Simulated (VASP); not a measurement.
# MgSnN (P-6m2) in VASP: further runs, part 2 of 2

VASP 6.6.1. The steps go on from the part before.

## (3) Relaxation of cell and atoms, PBE

This run uses another cell than the first one, of 17.57 Å³/atom.

INCAR reads:

```
SYSTEM = MgSnN
PREC     = Accurate       ! precision mode
ENCUT    = 600            ! plane-wave cutoff, eV
EDIFF    = 1E-7           ! SCF threshold, eV
ISMEAR   = 0              ! smearing method
SIGMA    = 0.1            ! smearing width, eV
LREAL    = .FALSE.        ! projectors in reciprocal space
LASPH    = .TRUE.         ! aspherical terms in the spheres
NELM     = 120            ! most SCF steps
ALGO     = Normal         ! electronic algorithm
ISIF     = 3              ! what is computed and relaxed
LWAVE    = .FALSE.        ! write WAVECAR
LCHARG   = .FALSE.        ! write CHGCAR
GGA      = PE             ! functional
IBRION   = 2              ! ionic algorithm
NSW      = 100            ! ionic steps
EDIFFG   = -0.01          ! ionic threshold
GGA_COMPAT= .FALSE.      
NELMIN   = 4
```

KPOINTS reads:

```
Automatic mesh
0
G
  18 18 10
  0 0 0
```

POSCAR reads:

```
MgSnN
1.0
    3.5505822690      0.0000000000      0.0000000000
   -1.7752911345      3.0748944432      0.0000000000
    0.0000000000      0.0000000000      4.8282787049
Mg Sn N
1 1 1
Direct
    0.0000000000      0.0000000000      0.5000000000
    0.6666666667      0.3333333333      0.0000000000
    0.6666666667      0.3333333333      0.5000000000
```

Potentials or basis: VASP PAW PBE potentials, release 64 (Mg, Sn_d, N).

The run is started by

```
> cat potpaw_PBE.64/Mg/POTCAR potpaw_PBE.64/Sn_d/POTCAR potpaw_PBE.64/N/POTCAR > POTCAR
> mpirun -np 1 vasp_std > vasp.out
```

OUTCAR:

```text
SYSTEM = MgSnN
   PREC = Accurate
   ENCUT = 600
   EDIFF = 1E-7
   ISMEAR = 0
   LREAL = .FALSE.
   LASPH = .TRUE.
   NELM = 120
   ISIF = 3
   GGA = PE
   IBRION = 2
   NSW = 100
   EDIFFG = -0.01
   NELMIN = 4

 ion  position               nearest neighbor table
   1  0.000  0.000  0.500-   3 2.05   3 2.05   3 2.05   2 3.17   2 3.17   2 3.17   2 3.17   2 3.17
                             2 3.17
   2  0.667  0.333  0.000-   3 2.41   3 2.41   1 3.17   1 3.17   1 3.17   1 3.17   1 3.17   1 3.17

   3  0.667  0.333  0.500-   1 2.05   1 2.05   1 2.05   2 2.41   2 2.41

  LATTYP: Found a hexagonal cell.
 ALAT       =     3.5505822690
 C/A-ratio  =     1.3598554657

  Lattice vectors:

 A1 = (   3.5505822690,   0.0000000000,   0.0000000000)
 A2 = (  -1.7752911345,   3.0748944432,   0.0000000000)
 A3 = (   0.0000000000,   0.0000000000,   4.8282787049)

Analysis of symmetry for initial positions (statically):
=====================================================================
 Subroutine PRICEL returns:
 Original cell was already a primitive cell.

 Routine SETGRP: Setting up the symmetry group for a
 hexagonal supercell.

 Subroutine GETGRP returns: Found 12 space group operations
 (whereof 12 operations were pure point group operations)
 out of a pool of 24 trial point group operations.

The static configuration has the point symmetry D_3h.

Analysis of symmetry for dynamics (positions and initial velocities):
=====================================================================
 Subroutine PRICEL returns:
 Original cell was already a primitive cell.

 Routine SETGRP: Setting up the symmetry group for a
 hexagonal supercell.

 Subroutine GETGRP returns: Found 12 space group operations
 (whereof 12 operations were pure point group operations)
 out of a pool of 24 trial point group operations.

The dynamic configuration has the point symmetry D_3h.

 Subroutine INISYM returns: Found 12 space group operations
 (whereof 12 operations are pure point group operations),
 and found     1 'primitive' translations

[... 138 lines left out ...]

 Free energy of the ion-electron system (eV)
  ---------------------------------------------------
  ext. energy  EPLUGINS =         0.00000000
  ---------------------------------------------------
  free energy    TOTEN  =       -14.19049995 eV

  energy without entropy =      -14.18562036  energy(sigma->0) =      -14.18806015

------------------------ aborting loop because EDIFF is reached ----------------------------------------

  FORCE on cell =-STRESS in cart. coord.  units (eV):
  Direction    XX          YY          ZZ          XY          YZ          ZX
  --------------------------------------------------------------------------------------
  -------------------------------------------------------------------------------------
  Total       -0.0734055     -0.0734055     -0.1374878      0.0000000      0.0000000      0.0000000
  in kB       -2.2310894     -2.2310894     -4.1788104      0.0000000      0.0000000      0.0000000
  external PRESSURE =      -2.8803298 kB  Pullay stress =       0.0000000 kB
[... 61 lines left out ...]
--------------------------------------- Ionic step        3  -------------------------------------------

 number of electron      21.0000005 magnetization

 Free energy of the ion-electron system (eV)
  ---------------------------------------------------
  ext. energy  EPLUGINS =         0.00000000
  ---------------------------------------------------
  free energy    TOTEN  =       -14.19070416 eV

  energy without entropy =      -14.18587174  energy(sigma->0) =      -14.18828795

 E-fermi :   5.8403     XC(G=0): -10.0290

 val. band max:        5.8359105372   @ k =   0.2778   0.1667   0.0000
 cond. band min:       5.8566100321   @ k =   0.4444   0.1111   0.4000
 fundamental gap:      0.0206994949
 Fermi energy:         5.8402773728

 k-point     1 :       0.0000    0.0000    0.0000
  band No.  band energies     occupation
      1     -15.7254      2.00000
      2     -15.7254      2.00000
      3     -15.7151      2.00000
      4     -15.6373      2.00000
      5     -15.6373      2.00000
      6      -8.3244      2.00000
      7      -1.8823      2.00000
      8       0.7060      2.00000
      9       4.0935      2.00000
     10       4.0935      2.00000
     11       9.9380      0.00000
     12      10.0524      0.00000
     13      12.0273      0.00000
     14      12.0273      0.00000
[... 377 lines left out ...]
      1     -15.7397      2.00000
      2     -15.6775      2.00000
      3     -15.6565      2.00000
      4     -15.6505      2.00000
      5     -15.6434      2.00000
      6      -7.5784      2.00000
      7       0.3378      2.00000
      8       1.3033      2.00000
      9       1.7789      2.00000
     10       3.2929      2.00000
     11       4.9543      2.00000
     12       8.1563      0.00000
     13       9.5171      0.00000
     14      11.8502      0.00000

 [... further k-points ...]

------------------------ aborting loop because EDIFF is reached ----------------------------------------

  FORCE on cell =-STRESS in cart. coord.  units (eV):
  Direction    XX          YY          ZZ          XY          YZ          ZX
  --------------------------------------------------------------------------------------
  -------------------------------------------------------------------------------------
  Total        0.0137268      0.0137268     -0.0167501      0.0000000      0.0000000      0.0000000
  in kB        0.4188374      0.4188374     -0.5110846      0.0000000      0.0000000      0.0000000
  external PRESSURE =       0.1088634 kB  Pullay stress =       0.0000000 kB
[... 18 lines left out ...]
  FREE ENERGIE OF THE ION-ELECTRON SYSTEM (eV)
  ---------------------------------------------------
  free  energy   TOTEN  =       -14.1907041579 eV

  energy  without entropy=      -14.1858717434  energy(sigma->0) =      -14.18828795

 reached required accuracy - stopping structural energy minimisation
```

OSZICAR:

```text
N       E                     dE             d eps       ncg     rms          rms(c)
DAV:   1     0.155472850728E+03    0.15547E+03   -0.11502E+04  6252   0.206E+03
DAV:   2     0.224604288854E+01   -0.15323E+03   -0.14987E+03  6726   0.443E+02
DAV:   3    -0.171439726454E+02   -0.19390E+02   -0.18996E+02  7890   0.132E+02
DAV:   4    -0.176929635814E+02   -0.54899E+00   -0.54768E+00  7170   0.260E+01
[... 26 lines left out ...]
DAV:   2    -0.141907221616E+02    0.65078E-04   -0.20687E-04  7536   0.205E-01    0.214E-02
DAV:   3    -0.141907088730E+02    0.13289E-04   -0.37971E-05  8416   0.953E-02    0.101E-02
DAV:   4    -0.141907052239E+02    0.36491E-05   -0.10256E-05  9224   0.436E-02    0.199E-03
DAV:   5    -0.141907042397E+02    0.98414E-06   -0.79606E-07  7602   0.119E-02    0.911E-04
DAV:   6    -0.141907041579E+02    0.81812E-07   -0.51999E-08  3234   0.282E-03
   3 F= -.14190704E+02 E0= -.14188288E+02  d E =-.204208E-03
```

CONTCAR:

```text
MgSnN
   1.00000000000000
     3.5470244099913288    0.0000000000000000    0.0000000000000000
    -1.7735122049956644    3.0718132469153492   -0.0000000000000000
     0.0000000000000000    0.0000000000000000    4.8192168486183169
  Mg              Sn              N
     1     1     1
Direct
     0.0000000000000000    0.0000000000000000    0.5000000000000000
     0.6666666667000030    0.3333333332999970    0.0000000000000000
     0.6666666667000030    0.3333333332999970    0.5000000000000000

  0.00000000E+00  0.00000000E+00  0.00000000E+00
  0.00000000E+00  0.00000000E+00  0.00000000E+00
  0.00000000E+00  0.00000000E+00  0.00000000E+00
```

It took 7.9 min on 1 thread of Intel Xeon 8259CL, shared host; peak memory 0.4 GiB.

Results:

| Quantity | Value |
| --- | --- |
| Free energy | -14.1907 eV |
| Relaxed volume | 17.50 Å³/atom |
| Relaxed cell | a = 3.547 Å, b = 3.547 Å, c = 4.819 Å, α = 90.00°, β = 90.00°, γ = 120.00° |
| Space group after relaxing (to 0.1 Å) | P-6m2 (No. 187) |
| Energy gained by relaxing | 0.1 meV/atom |
| Ionic steps | 3 |
| Pressure after relaxing | 0.0 GPa |
| Band gap on the k mesh | zero (an odd number of electrons rules out a gap without spin polarisation) |

The path:
```csv
step,energy change (eV),largest force (eV/Å),pressure (GPa),volume (Å³)
1,0.0000,0.0000,-0.29,52.71
2,-0.0002,0.0000,0.07,52.47
3,-0.0002,0.0000,0.01,52.51
```

Final structure:
```
Mg Sn N
1.0
     3.54702    0.00000    0.00000
    -1.77351    3.07181    0.00000
     0.00000    0.00000    4.81922
Mg Sn N
1 1 1
Direct
  0.00000 0.00000 0.50000
  0.66667 0.33333 0.00000
  0.66667 0.33333 0.50000
```

Levels at points of the mesh, in eV from the Fermi level:
```tsv
k point	band 6	band 7	band 8	band 9	band 10	band 11	band 12	band 13	band 14
(0.00, 0.00, 0.00)	-14.16	-7.72	-5.13	-1.75	-1.75	4.10	4.21	6.19	6.19
(0.50, 0.00, 0.00)	-13.41	-5.32	-4.92	-4.06	-2.25	-1.17	3.55	3.65	4.54
(0.00, 0.00, 0.50)	-13.96	-9.62	-1.56	-1.56	-0.43	-0.12	5.30	5.30	6.73
(0.50, 0.00, 0.50)	-13.38	-7.16	-4.09	-3.46	-1.95	0.63	2.62	2.85	5.83
```

Caveat: spin-orbit coupling is left out, which moves the levels of the heavy elements.
